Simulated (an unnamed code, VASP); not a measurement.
**One calculation of C, two programs**

```
CELL_PARAMETERS angstrom
2.44500 0.00000 0.00000
-1.22250 2.11743 0.00000
0.00000 0.00000 6.61046
ATOMIC_POSITIONS crystal
C 0.00000 0.00000 0.25000
C 0.00000 0.00000 0.75000
C 0.33333 0.66667 0.25000
C 0.66667 0.33333 0.75000
```

Alike in both runs: task single point; functional LDA; k mesh 15 × 15 × 5; no spin polarisation.

```csv
,VASP,unnamed code
version,VASP 6.6.1,unnamed code
potentials or method,"VASP PAW LDA potentials, release 64 (C), cutoff 520 eV","plane waves (420 eV) with PAW, scalar-relativistic"
occupations,"methfessel-paxton of order 1, width 0.1 eV","cold, width 0.1 eV"
valence electrons in the cell,16,16
```

The unnamed code gave:

- pressure (GPa): 0.0
- traceless stress, the component that is largest in VASP (GPa): 0.11

Question: Estimate VASP's values.

Answer: Pressure (GPa): 0.8; traceless stress, the component that is largest in VASP (GPa): -0.83.

LDA's correlation is that of Perdew and Zunger in VASP and of Perdew and Wang (1992) in the unnamed code.

Time and hardware:

- unnamed code: 1.4 s of wall time on 2 threads of an Arm Neoverse V1, started by `dft run input.yaml --threads 2 --pin off --max-ram 5120MiB --backend cpu --events-out ev --progress --plain --runs-dir out`.

Each run was timed once on a host shared with other jobs, which can slow it. A run may also have computed things that aren't shown. The unnamed code was a development build.
